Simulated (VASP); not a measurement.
Here is a VASP 6.6.1 calculation.

INCAR

```
ALGO     = Normal         # electronic algorithm
EDIFF    = 1E-8           # SCF threshold, eV
ENCUT    = 600            # plane-wave cutoff, eV
GGA      = PS             # functional
GGA_COMPAT= False        
IBRION   = 6              # ionic algorithm
ISIF     = 3              # what is computed and relaxed
ISMEAR   = 0              # smearing method
LASPH    = True           # aspherical terms in the spheres
LCHARG   = True           # write CHGCAR
LREAL    = False          # projectors in reciprocal space
LWAVE    = False          # write WAVECAR
NELM     = 120            # most SCF steps
NFREE    = 2            
NSW      = 1              # ionic steps
POTIM    = 0.015          # step
PREC     = Accurate       # precision mode
SIGMA    = 0.01           # smearing width, eV
```

File KPOINTS:

```
k-points
0
Gamma
  8 8 8
```

POSCAR

```
CaF2
1.0
    0.0000000000      2.5591556322      2.5591556322
    2.5591556322      0.0000000000      2.5591556322
    2.5591556322      2.5591556322      0.0000000000
Ca F
1 2
Direct
    0.0000000000      0.0000000000      0.0000000000
    0.2500000000      0.2500000000      0.2500000000
    0.7500000000      0.7500000000      0.7500000000
```

Potentials or basis: VASP PAW PBE potentials, release 64 (Ca_sv, F).

The run is started by

```console
$ cat potpaw_PBE.64/Ca_sv/POTCAR potpaw_PBE.64/F/POTCAR > POTCAR
$ mpirun -np 1 vasp_std > vasp.out
```

Q: Estimate the elastic constants C11, C12, C44.

A: 275, 135, 46 GPa.

Q: What does it give for the Voigt bulk modulus?

A: 181 GPa.

Q: Estimate the highest phonon frequency at Γ, LO-TO splitting left out.

A: 421 cm⁻¹.

Phonon frequencies in cm⁻¹ (negative: imaginary):
```tsv
q point	frequencies
(0.000, 0.000, 0.000)	0 0 0 380 380 380 421 421 421
```

Pressure term: the cell is under a pressure of 22.8 GPa, the mean of the first three numbers on OUTCAR's first "in kB" line. By the convention of its IBRION = 6 tables, VASP leaves the pressure out of the nine constants of the upper-left block (C11, C12, …, C33). The slopes of stress against strain, which give the moduli and decide stability, include it. So 22.8 GPa was added to those nine, and the others, such as C44, are unchanged. That makes C11 275 GPa in place of 252, and the Voigt bulk modulus 181 GPa in place of 159.

Caveat: the cell is under stress, which shifts elastic constants; the PAW data sets were made with another functional, which shifts forces and pressure a little.

Cost: the PBEsol elastic-constant run behind this (3 atoms in its input) took 19 min (wall time) on one MPI rank of Intel Xeon 8259CL. The host was shared with other jobs, which can slow a run.
